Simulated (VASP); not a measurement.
Cs:

```
Cs
1.0
    -2.75008    2.75008    4.09724
     2.75008   -2.75008    4.09724
     2.75008    2.75008   -4.09724
Cs
1
Direct
  0.00000 0.00000 0.00000
```

```yaml
Program: VASP 6.6.1
Task: relaxation of cell and atoms
Functional: PBE
Potentials_or_basis: VASP PAW PBE potentials, release 64 (Cs_sv)
Cutoff: 600 eV
k_mesh: 7 × 7 × 7
Occupations: fermi-dirac, width 0.05 eV
Spin: no spin polarisation
```

At the start: pressure -0.1 GPa; volume 123.95 Å³/atom.

**Question.** How do energy, volume and symmetry change on relaxing?

**Answer.** Over 9 steps the energy falls by 3.5 meV/atom and the volume is 116.37 Å³/atom (-6.1 %); space group I4/mmm (No. 139, to 0.1 Å) before, Fm-3m (No. 225, to 0.1 Å).

The path:
```
step  energy change (eV)  largest force (eV/Å)  pressure (GPa)  volume (Å³)
   1              0.0000                0.0000           -0.11       123.95
   2             -0.0011                0.0000           -0.09       122.38
   3             -0.0029                0.0000           -0.02       117.74
   4             -0.0030                0.0000            0.02       115.57
   5             -0.0030                0.0000            0.00       116.25
   6             -0.0030                0.0000            0.01       116.06
   7             -0.0031                0.0000            0.01       116.10
   8             -0.0033                0.0000            0.01       116.19
   9             -0.0035                0.0000            0.00       116.37
```

Final structure:
```
CELL_PARAMETERS angstrom
-2.73495 2.73495 3.88939
2.73495 -2.73495 3.88939
2.73495 2.73495 -3.88939
ATOMIC_POSITIONS crystal
Cs 0.00000 0.00000 0.00000
```

Cost: the PBE cell relaxation behind this took 4.6 min (wall time) on one MPI rank of Intel Xeon Platinum 8259CL (Skylake/Cascade Lake). The command was `mpirun -np 1 vasp_std > vasp.out`. The host was shared with other jobs, which can slow a run.
